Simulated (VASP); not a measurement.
Si3Cl: single point with PBE

The system is Si3Cl.

```
Si Cl
1.0
     0.00000    3.19847    3.19847
     3.19847    0.00000    3.19847
     3.19847    3.19847    0.00000
Si Cl
3 1
Direct
  0.50000 0.50000 0.50000
  0.25000 0.25000 0.25000
  0.75000 0.75000 0.75000
  0.00000 0.00000 0.00000
```

```json
{
  "Program": "VASP 6.6.1",
  "Task": "single point",
  "Functional": "PBE",
  "Potentials or basis": "VASP PAW PBE potentials, release 64 (Si, Cl)",
  "Cutoff": "500 eV",
  "k mesh": "12 × 12 × 12",
  "Occupations": "gaussian, width 0.1 eV",
  "Spin": "no spin polarisation"
}
```

```
Pressure               : 0.0 GPa
Band gap on the k mesh : zero (an odd number of electrons rules out a gap without spin polarisation)
```

Levels at points of the mesh, in eV from the Fermi level:
| k point | band 6 | band 7 | band 8 | band 9 | band 10 | band 11 | band 12 | band 13 |
| --- | --- | --- | --- | --- | --- | --- | --- | --- |
| (0.00, 0.00, 0.00) | -3.79 | -2.07 | -2.07 | -2.07 | -0.95 | -0.83 | -0.83 | -0.83 |
| (0.50, 0.00, 0.00) | -4.43 | -2.95 | -2.95 | -1.82 | 1.03 | 1.50 | 1.50 | 3.81 |
| (0.50, 0.50, 0.00) | -6.42 | -1.53 | -0.65 | -0.65 | 1.46 | 3.01 | 3.01 | 4.68 |

Run time: 110 s on 1 thread of Intel Xeon 8259CL (shared host), peak memory 0.23 GiB.

Caveat: an odd number of electrons without spin polarisation forces a metal; a magnetic or distorted state may lie lower.
